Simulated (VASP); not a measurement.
# Ta2Co7Ni7 in VASP: a series of runs, part 2 of 2

VASP 6.6.1. Earlier steps stand in the parts before.

### Step 3. Single point, PBE

Contents of INCAR:

```
SYSTEM = Ta2Co7Ni7
PREC = Accurate ; ENCUT = 400
EDIFF = 1E-6 ; ISMEAR = -1
SIGMA = 0.1749 ; LREAL = Auto
LASPH = .TRUE. ; NELM = 120
ALGO = Normal ; ISIF = 2
LWAVE = .FALSE. ; LCHARG = .FALSE.
GGA = PE ; ISYM = -1
NBANDS = 92 ; GGA_COMPAT = .FALSE.
```

Contents of KPOINTS:

```
explicit points
1
Reciprocal
  0.25000000   0.25000000   0.25000000 1
```

Contents of POSCAR:

```
Ta2Co7Ni7
1.0
    5.6289370000      0.2476520000      0.1288210000
    0.2476520000      5.7582790000     -0.1194910000
    0.1288210000     -0.1194910000      5.9706240000
Co Ni Ta
7 7 2
Direct
    0.5716143235      0.2450660065      0.6134007523
    0.4212010271      0.4427191290      0.9790071212
    0.1127347070      0.7656643050      0.1548205675
    0.5615706233      0.6632567951      0.6378033734
    0.8983348436      0.0369120500      0.9528525435
    0.1480810246      0.7000282276      0.7356320089
    0.3631911040      0.5204516677      0.3649890948
    0.5191747384      0.9972559469      0.8681711495
    0.5842423959      0.7733339862      0.1586282710
    0.3019447947      0.9715621740      0.4362445375
    0.8251139777      0.4955420761      0.8739290584
    0.8871411264      0.5180311220      0.4071855219
    0.6625877258      0.1463688260      0.2639003133
    0.8770686452      0.9320714121      0.5458155270
    0.1144106369      0.2958598263      0.6829589493
    0.1776086765      0.1917259868      0.1756439197
```

Potentials or basis: VASP PAW PBE potentials, release 64 (Co, Ni, Ta_pv).

Run with:

```
> cat potpaw_PBE.64/Co/POTCAR potpaw_PBE.64/Ni/POTCAR potpaw_PBE.64/Ta_pv/POTCAR > POTCAR
> mpirun -np 1 vasp_std > vasp.out
```

OUTCAR:

```text
SYSTEM = Ta2Co7Ni7
   PREC = Accurate
   ENCUT = 400
   EDIFF = 1E-6
   ISMEAR = -1
   LREAL = Auto
   LASPH = .TRUE.
   NELM = 120
   ISIF = 2
   GGA = PE
   ISYM = -1

 ion  position               nearest neighbor table
   1  0.572  0.245  0.613-   8 2.16  13 2.17  14 2.39   4 2.41   7 2.47   2 2.50  10 2.52  15 2.58
                            11 2.63  12 2.76   5 3.01  15 3.14
   2  0.421  0.443  0.979-   7 2.33  11 2.38  16 2.39   9 2.42   1 2.50   4 2.58   6 2.58   3 2.59
                             8 2.63  15 2.69  13 2.77
   3  0.113  0.766  0.155-   5 2.30   7 2.35  10 2.36  12 2.50  16 2.51   6 2.51   2 2.59   9 2.66
                            14 2.73  11 2.89   9 2.97  16 3.31
   4  0.562  0.663  0.638-   7 2.19  11 2.27   8 2.31  12 2.32   6 2.37   1 2.41  14 2.51  10 2.57
                             2 2.58   9 2.96
   5  0.898  0.037  0.953-   8 2.25  13 2.27   3 2.30  16 2.32  14 2.49   6 2.57  15 2.58  11 2.70
                             9 2.72   1 3.01
   6  0.148  0.700  0.736-  14 2.31  15 2.36   4 2.37  11 2.39   3 2.51   5 2.57   2 2.58  10 2.59
                             7 2.61  12 2.73   8 2.93
   7  0.363  0.520  0.365-   4 2.19   2 2.33   3 2.35   9 2.35   1 2.47  16 2.50  10 2.61   6 2.61
                            13 2.65  12 2.69  15 2.74  12 2.97
   8  0.519  0.997  0.868-   1 2.16   9 2.23   5 2.25   4 2.31   2 2.63  13 2.67  14 2.72  16 2.74
                            10 2.91   6 2.93  15 3.01
   9  0.584  0.773  0.159-   8 2.23  13 2.30   7 2.35   2 2.42  10 2.43  11 2.55   3 2.66  12 2.69
                             5 2.72   4 2.96   3 2.97  14 3.06  16 3.18
  10  0.302  0.972  0.436-  16 2.15   3 2.36   9 2.43  15 2.47  14 2.49   1 2.52  13 2.54   4 2.57
                             6 2.59   7 2.61   8 2.91
  11  0.825  0.496  0.874-  15 2.17   4 2.27   2 2.38   6 2.39   9 2.55   1 2.63   5 2.70  12 2.80
                             3 2.89  16 3.20
  12  0.887  0.518  0.407-   4 2.32  15 2.46  14 2.49   3 2.50  16 2.68   7 2.69   9 2.69  13 2.71
                             6 2.73   1 2.76  11 2.80   7 2.97
  13  0.663  0.146  0.264-   1 2.17   5 2.27   9 2.30  14 2.43  10 2.54   7 2.65   8 2.67  12 2.71
                             2 2.77  16 2.80  16 2.96
  14  0.877  0.932  0.546-   6 2.31   1 2.39  13 2.43  10 2.49  12 2.49   5 2.49   4 2.51  15 2.70
                             8 2.72   3 2.73   9 3.06  16 3.22
  15  0.114  0.296  0.683-  11 2.17   6 2.36  12 2.46  10 2.47   5 2.58   1 2.58   2 2.69  14 2.70
                             7 2.74   8 3.01  16 3.06  16 3.07   1 3.14
  16  0.178  0.192  0.176-  10 2.15   5 2.32   2 2.39   7 2.50   3 2.51  12 2.68   8 2.74  13 2.80
                            13 2.96  15 3.06  15 3.07   9 3.18  11 3.20  14 3.22   3 3.31

IMPORTANT INFORMATION: All symmetrisations will be switched off!
NOSYMM: (Re-)initialisation of all symmetry stuff for point group C_1.

----------------------------------------------------------------------------------------

                                     Primitive cell

  volume of cell :     192.9760

  direct lattice vectors                    reciprocal lattice vectors
     5.628937000  0.247652000  0.128821000     0.178085537 -0.007742049 -0.003997281
     0.247652000  5.758279000 -0.119491000    -0.007742049  0.174071727  0.003650765
     0.128821000 -0.119491000  5.970624000    -0.003997281  0.003650765  0.167645989

  length of vectors
     5.635854692  5.764840558  5.973208844     0.178298559  0.174282051  0.167733372

  position of ions in fractional coordinates (direct lattice)
     0.571614324  0.245066006  0.613400752
     0.421201027  0.442719129  0.979007121
     0.112734707  0.765664305  0.154820568
     0.561570623  0.663256795  0.637803373
     0.898334844  0.036912050  0.952852544
     0.148081025  0.700028228  0.735632009
[... 8 lines left out ...]
     0.114410637  0.295859826  0.682958949
     0.177608677  0.191725987  0.175643920

  ion indices of the primitive-cell ions
   primitive index   ion index
                 1           1
                 2           2
                 3           3
                 4           4
                 5           5
                 6           6
[... 8 lines left out ...]
                15          15
                16          16

----------------------------------------------------------------------------------------

 KPOINTS: explicit points

Read explicit list of k-points.

 Found      1 k-points:

 Following reciprocal coordinates:
            Coordinates               Weight
  0.250000  0.250000  0.250000      1.000000
   k-points           NKPTS =      1   k-points in BZ     NKDIM =      1   number of bands    NBANDS=     92
   number of dos      NEDOS =    301   number of ions     NIONS =     16
   total plane-waves  NPLWV =  64000
   dimension x,y,z NGX =    40 NGY =   40 NGZ =   40
   dimension x,y,z NGXF=    80 NGYF=   80 NGZF=   80
   ions per type =               7   7   2
   NGX,Y,Z   is equivalent  to a cutoff of  11.80, 11.54, 11.13 a.u.
   NGXF,Y,Z  is equivalent  to a cutoff of  23.60, 23.07, 22.27 a.u.
 SYSTEM =  Ta2Co7Ni7
   PREC   = accura    normal or accurate (medium, high low for compatibility)
   ISTART =      0    job   : 0-new  1-cont  2-samecut
   ICHARG =      2    charge: 1-file 2-atom 10-const
   ISPIN  =      1    spin polarized calculation?
   LNONCOLLINEAR =      F non collinear calculations
   LSORBIT =      F    spin-orbit coupling
   LASPH  =      T    aspherical Exc in radial PAW
   ENCUT  =  400.0 eV  29.40 Ry    5.42 a.u.   9.19  9.40  9.74*2*pi/ulx,y,z
   NELM   =    120;   NELMIN=  2; NELMDL= -5     # of ELM steps
   EDIFF  = 0.1E-05   stopping-criterion for ELM
   LREAL  =      T    real-space projection
   EDIFFG = 0.1E-04   stopping-criterion for IOM
   NSW    =      0    number of steps for IOM
   IBRION =     -1    ionic relax: 0-MD 1-quasi-New 2-CG
   NFREE  =      0    steps in history (QN), initial steepest desc. (CG)
   ISIF   =      2    stress and relaxation
   ISYM   =     -1    0-nonsym 1-usesym 2-fastsym
   POTIM  = 0.5000    time-step for ionic-motion
   TEBEG  =    0.0;   TEEND  =   0.0 temperature during run
   PSTRESS=    0.0 pullay stress
   NELECT =     155.0000    total number of electrons
   NUPDOWN=      -1.0000    fix difference up-down
   EMIN   =  10.00;   EMAX   =-10.00  energy-range for DOS
   EFERMI =   0.00;   METHOD = LEGACY
   ISMEAR =    -1;   SIGMA  =   0.17  broadening in eV -4-tet -1-fermi 0-gaus
   EFERMI_NEDOS =   21; number of points for ismear=-14 and -15
   IALGO  =     38    algorithm
   IMIX   =      4    mixing-type and parameters
     AMIX     =   0.40;   BMIX     =  1.00
     AMIX_MAG =   1.60;   BMIX_MAG =  1.00
  volume/ion in A,a.u.               =      12.06        81.39
  Fermi-wavevector in a.u.,A,eV,Ry     =   1.521777  2.875741 31.508432  2.315804
  Thomas-Fermi vector in A             =   2.630446
   LORBIT       =      0    0 simple, 1 ext, 2 COOP (PROOUT), +10 PAW based schemes
   GGA     = PE    functional components
   LHFCALC =     F    Hartree Fock is set to
   AEXX    =    0.0000 exact exchange contribution
   IVDW    =     0    specifies the selected vdW correction
   LEPSILON=     F    determine dielectric tensor
   LRPA    =     F    only Hartree local field effects (RPA)
 non-spin polarized calculation
  energy-cutoff  :      400.00
  volume of cell :      192.98
 maximum number of plane-waves:      3504
 NGX is ok and might be reduce to    36
   NGX = 19   NGY = 19   NGZ = 19

 number of electron     154.9999983 magnetization

 Free energy of the ion-electron system (eV)
  ---------------------------------------------------
  ext. energy  EPLUGINS =         0.00000000
  ---------------------------------------------------
  free energy    TOTEN  =      -107.11790218 eV

  energy without entropy =     -104.40886072  energy(sigma->0) =     -105.76338145

 E-fermi :   8.7032     XC(G=0): -12.9728

 val. band max:        8.6471660851   @ k =   0.2500   0.2500   0.2500
 cond. band min:       8.7397369402   @ k =   0.2500   0.2500   0.2500
 fundamental gap:      0.0925708550
 Fermi energy:         8.7032177702

 k-point     1 :       0.2500    0.2500    0.2500
  band No.  band energies     occupation
      1     -25.9270      2.00000
      2     -25.8224      2.00000
      3     -25.7774      2.00000
      4     -25.7208      2.00000
      5     -25.6768      2.00000
      6     -25.5852      2.00000
[... 81 lines left out ...]
     88      10.1763      0.00044
     89      10.3604      0.00015
 [bands above 89 left out]

------------------------ aborting loop because EDIFF is reached ----------------------------------------

  FORCE on cell =-STRESS in cart. coord.  units (eV):
  Direction    XX          YY          ZZ          XY          YZ          ZX
  --------------------------------------------------------------------------------------
  -------------------------------------------------------------------------------------
  Total        2.4288136      9.2268263     14.8894612     -3.1551462     -1.5695187     -0.5688546
  in kB       20.1651468     76.6054292    123.6192739    -26.1955004    -13.0308786     -4.7228970
  external PRESSURE =      73.4632833 kB  Pullay stress =       0.0000000 kB

 VOLUME and BASIS-vectors are now :
 -----------------------------------------------------------------------------
  energy-cutoff  :      400.00
  volume of cell :      192.98
      direct lattice vectors                 reciprocal lattice vectors
     5.628937000  0.247652000  0.128821000     0.178085537 -0.007742049 -0.003997281
     0.247652000  5.758279000 -0.119491000    -0.007742049  0.174071727  0.003650765
     0.128821000 -0.119491000  5.970624000    -0.003997281  0.003650765  0.167645989

 POSITION                                       TOTAL-FORCE (eV/Angst)
 -----------------------------------------------------------------------------------
      3.35729      1.47942      3.70674         0.504879      1.971202      0.449238
      2.60667      2.53663      5.84664         0.044441      0.232617     -1.068816
      0.84414      4.41833      0.84741        -0.610700     -1.402967     -0.766134
      3.40746      3.88208      3.80117        -0.418935      0.735351      0.711371
      5.18856      0.32117      5.80044         0.327115     -0.532910     -2.103959
      1.10167      3.97973      4.32761         1.086027      1.232355      0.294445
[... 8 lines left out ...]
      0.80526      1.65037      4.05708         2.346816     -2.118592     -0.442929
      1.06986      1.12701      1.04867        -1.113343      2.019319     -1.724215
 -----------------------------------------------------------------------------------
    total drift:                                0.002764     -0.003369     -0.002310

  FREE ENERGIE OF THE ION-ELECTRON SYSTEM (eV)
  ---------------------------------------------------
  free  energy   TOTEN  =      -107.1179021773 eV

  energy  without entropy=     -104.4088607213  energy(sigma->0) =     -105.76338145
```

Run time: 1.9 min. Hardware: 1 thread of Intel Xeon Platinum 8259CL at 2.50GHz (Skylake/Cascade Lake), shared host; peak memory 0.25 GiB.

Results:

| Quantity | Value |
| --- | --- |
| Free energy | -107.1179 eV |
| Pressure | 7.3 GPa |
| Largest force | 4.422 eV/Å |
| Band gap on the k mesh | zero (an odd number of electrons rules out a gap without spin polarisation) |

Forces on the atoms (eV/Å):
```
Co   0.505  1.971  0.449
Co   0.044  0.233 -1.069
Co  -0.611 -1.403 -0.766
Co  -0.419  0.735  0.711
Co   0.327 -0.533 -2.104
Co   1.086  1.232  0.294
Co  -0.667 -0.446  0.512
Ni  -2.106 -0.106  0.205
Ni   0.676 -1.138  0.794
Ni   1.785 -2.549  3.142
Ni  -1.729  0.950  2.709
Ni   0.057 -0.132 -0.990
Ni   0.118  1.341 -1.094
Ni  -0.302 -0.057 -0.628
Ta   2.347 -2.119 -0.443
Ta  -1.113  2.019 -1.724
```

Stress tensor (GPa, compression positive):
```
 2.02 -2.62 -0.47
-2.62  7.66 -1.30
-0.47 -1.30 12.36
```

Caveat: the atoms stand as in a frame of molecular dynamics; spin-orbit coupling is left out, which moves the levels of the heavy elements; the run has no spin polarisation. Spin polarisation is off, so any magnetic state and its effect on volume and gap are missing.
